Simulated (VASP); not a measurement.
A run of VASP 6.6.1 is set up as follows.

INCAR

```
PREC = Accurate
ENCUT = 600
EDIFF = 1E-6
ISMEAR = -1
SIGMA = 0.1
LREAL = False
LASPH = True
NELM = 120
ALGO = Normal
ISIF = 2
LWAVE = False
LCHARG = False
GGA = PE
NBANDS = 11
GGA_COMPAT = False
```

KPOINTS

```
regular mesh
0
Gamma
  7 7 7
```

The input POSCAR:

```
MgO
1.0
    0.0000000000      2.1587094300      2.1587094300
    2.1587094300      0.0000000000      2.1587094300
    2.1587094300      2.1587094300      0.0000000000
Mg O
1 1
Direct
    0.0000000000      0.0000000000      0.0000000000
    0.5000000000      0.5000000000      0.5000000000
```

Potentials or basis: VASP PAW PBE potentials, release 64 (Mg, O).

The run is started by

```bash
$ cat potpaw_PBE.64/Mg/POTCAR potpaw_PBE.64/O/POTCAR > POTCAR
$ mpirun -np 1 vasp_std > vasp.out
```

Task: Predict the pressure.

Result: -7.1 GPa.

Task: Estimate the band gap on the k mesh.

Result: 4.04 eV.

Caveat: the cell stands under tension. Expect the measured gap to be larger: semilocal functionals such as PBE lack the derivative discontinuity.

Cost: the PBE single point behind this (2 atoms in its input) took 5.6 s on one MPI rank of Intel Xeon 8481C. The host was shared, so the time is rough.
